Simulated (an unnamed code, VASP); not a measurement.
## CaB: VASP beside the unnamed code

The input INCAR:

```
PREC = Accurate
ENCUT = 500
EDIFF = 1E-7
ISMEAR = 0
SIGMA = 0.1
LREAL = F
LASPH = T
NELM = 120
ALGO = Normal
ISIF = 3
LWAVE = F
LCHARG = F
GGA = PE
IBRION = 2
NSW = 90
EDIFFG = -0.04
GGA_COMPAT = F
NELMIN = 4
```

Contents of KPOINTS:

```
Automatic mesh
0
Gamma
  6 6 4
```

POSCAR

```
CaB
1.0
    3.2687377100      0.0000000000      0.0000000000
   -1.6343688600      2.8308099000      0.0000000000
    0.0000000000      0.0000000000      5.3378486900
Ca B
1 1
Direct
    0.6666666700      0.3333333300      0.5000000000
    0.3333333300      0.6666666700      0.0000000000
```

Input for the unnamed code:

```yaml
crystal:
  lattice:
    - [3.26873771, 0.0, 0.0]
    - [-1.63436886, 2.8308099, 0.0]
    - [0.0, 0.0, 5.33784869]
  atoms:
    - { symbol: Ca, position: [0.66666667, 0.33333333, 0.5] }
    - { symbol: B, position: [0.33333333, 0.66666667, 0.0] }
basis:
  ecutwfc: 420
kpoints:
  mp_grid: { grid: [6, 6, 4] }
hamiltonian:
  xc: pbe
scf:
  occupations: { method: gaussian, width: 0.1 }
  lower_state_search: "off"
output:
  forces: true
  stress: true
  eigenvalues: true
relax:
  adjacent_minimum: "off"
  f_tol: 0.04
  max_steps: 70
  cell: { stress_tol: 0.4 }
```

Alike in both runs: task relaxation of cell and atoms; functional PBE; k mesh 6 × 6 × 4; occupations gaussian, width 0.1 eV; no spin polarisation.

|  | VASP | unnamed code |
| --- | --- | --- |
| version | VASP 6.6.1 | unnamed code |
| potentials or method | VASP PAW PBE potentials, release 64 (Ca_sv, B), cutoff 500 eV | scalar-relativistic, plane waves, PAW |
| valence electrons in the cell | 13 | 13 |

VASP gave:

* gap on the k mesh at the Fermi level, each at its own relaxed structure (eV): none
* relaxed volume (Å³/atom): 20.80
* relaxed cell length with the largest relative difference (Å): 3.584

**Question.** What did the unnamed code give for the same quantities?

**Answer.** gap on the k mesh at the Fermi level, each at its own relaxed structure (eV): none; relaxed volume (Å³/atom): 20.72; relaxed cell length with the largest relative difference (Å): 3.578.

A gap of «none» marks a metal or a gap that the smearing closes.

The k mesh is coarse, so the values compare programs but aren't converged. Noted on VASP's run: the volume moved by over 15 %.

How long it took:

|  | VASP | unnamed code |
| --- | --- | --- |
| wall time | not given | 12 s |
| run on | 1 core | 1 thread |
| processor | AMD EPYC 7R13 (Zen 3) | Arm Neoverse V2 |
| launch command | `mpirun -np 1 vasp_std > vasp.out` | `dft run input.yaml --threads 1 --pin off --max-ram 2048MiB --backend cpu --events-out ev --progress --plain --runs-dir out` |

Each time is that of a single run on a shared host, so it is rough. The unnamed code's time covers its whole relaxation, of 10 steps. The unnamed code was a development build. These times show the scale of the cost.
